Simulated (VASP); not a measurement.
Input of a VASP 6.6.1 run:

File POSCAR:

```
HgTe
1.0
    0.0000000000      3.2145000000      3.2145000000
    3.2145000000      0.0000000000      3.2145000000
    3.2145000000      3.2145000000      0.0000000000
Hg Te
1 1
Direct
    0.0000000000      0.0000000000      0.0000000000
    0.7500000000      0.7500000000      0.7500000000
```

File INCAR.step1:

```
SYSTEM = HgTe
PREC = Accurate
ENCUT = 520
EDIFF = 1E-5
ISMEAR = -1
SIGMA = 0.05
LREAL = .False.
LASPH = .True.
NELM = 80
ALGO = Normal
ISIF = 2
LWAVE = .True.
LCHARG = .False.
NBANDS = 16
GGA = PE
```

The input INCAR.step2:

```
SYSTEM = HgTe
PREC = Accurate
ENCUT = 520
EDIFF = 1E-6
ISMEAR = -1
SIGMA = 0.05
LREAL = .False.
LASPH = .True.
NELM = 80
ALGO = Normal
ISIF = 2
LWAVE = .False.
LCHARG = .False.
GGA = PE
LHFCALC = .True.
HFSCREEN = 0.2079
PRECFOCK = Normal
NBANDS = 16
ISTART = 1
```

The input KPOINTS:

```
regular mesh
0
Gamma
  6 6 6
  0 0 0
```

Potentials or basis: VASP PAW PBE potentials, release 64 (Hg, Te).

The run is started by

```sh
$ cat potpaw_PBE.64/Hg/POTCAR potpaw_PBE.64/Te/POTCAR > POTCAR
$ cp INCAR.step1 INCAR
$ mpirun -np 1 vasp_std > vasp.out
$ cp INCAR.step2 INCAR
$ mpirun -np 1 vasp_std > vasp.out
```

(1) Predict the band gap on the k mesh.

(2) Estimate the pressure.

## Answers

(1) zero (filled and empty bands touch).

(2) 3.0 GPa.

Caveat: the PAW data sets were made with another functional, which shifts forces and pressure a little; spin-orbit coupling is left out, which moves the levels of the heavy elements.

Run time: the HSE06 single point behind this (2 atoms in its input) took 39 min of wall time on one MPI rank of Intel Xeon 6975P-C (Granite Rapids). The host was shared with other jobs, which can slow a run.
